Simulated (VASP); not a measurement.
Wanted: the native input for a VASP 6.6.1 run.

| Property | Result |
| --- | --- |
| Task | single point |
| Functional | PBE |
| Potentials or basis | VASP PAW PBE potentials, release 64 (Hf_pv, Br, F) |
| Cutoff | 520 eV |
| k mesh | 4 × 4 × 2 |
| Occupations | gaussian, width 0.1 eV |
| Spin | no spin polarisation |
| Dipole correction | no |
| Further INCAR settings | ALGO = Normal; EDIFF = 1e-06; NBANDS = 49 |

The structure of HfBr3F lies in POSCAR:

```
HfBr3F
1.0
    3.9472763849      0.0000000000      0.0000000000
    0.0000000000      3.9472763849      0.0000000000
    0.0000000000      0.0000000000     16.7165513161
Hf Br F
2 6 2
Direct
    0.0000000000      0.0000000000      0.0000000000
    0.0000000000      0.0000000000      0.5000000000
    0.5000000000      0.5000000000      0.0000000000
    0.5000000000      0.5000000000      0.5000000000
    0.0000000000      0.5000000000      0.3640228183
    0.0000000000      0.5000000000      0.6359771817
    0.5000000000      0.0000000000      0.1359771817
    0.5000000000      0.0000000000      0.8640228183
    0.5000000000      0.5000000000      0.2500000000
    0.5000000000      0.5000000000      0.7500000000
```

These files were run (other wordings do the same):

INCAR

```
SYSTEM = HfBr3F
PREC = Accurate
ENCUT = 520
EDIFF = 1E-6
ISMEAR = 0
SIGMA = 0.1
LREAL = .FALSE.
LASPH = .TRUE.
NELM = 100
ALGO = Normal
ISIF = 2
LWAVE = .FALSE.
LCHARG = .FALSE.
GGA = PE
NBANDS = 49
```

KPOINTS

```
Automatic mesh
0
G
  4 4 2
  0 0 0
```

Potentials or basis: VASP PAW PBE potentials, release 64 (Hf_pv, Br, F).

The run is started by

```bash
$ cat potpaw_PBE.64/Hf_pv/POTCAR potpaw_PBE.64/Br/POTCAR potpaw_PBE.64/F/POTCAR > POTCAR
$ mpirun -np 1 vasp_std > vasp.out
```

Results of the run:

```
Pressure               : -0.4 GPa
Largest force          : 0.018 eV/Å
Band gap on the k mesh : zero (bands 38 and 39 overlap by 0.39 eV)
```

Caveat: the k points lie up to 0.40 Å⁻¹ apart; spin-orbit coupling is left out, which moves the levels of the heavy elements.

Run time: 5 min on 1 thread of Intel(R) Xeon(R) Platinum 8488C (Sapphire Rapids), on a shared host, peak memory 0.41 GiB.
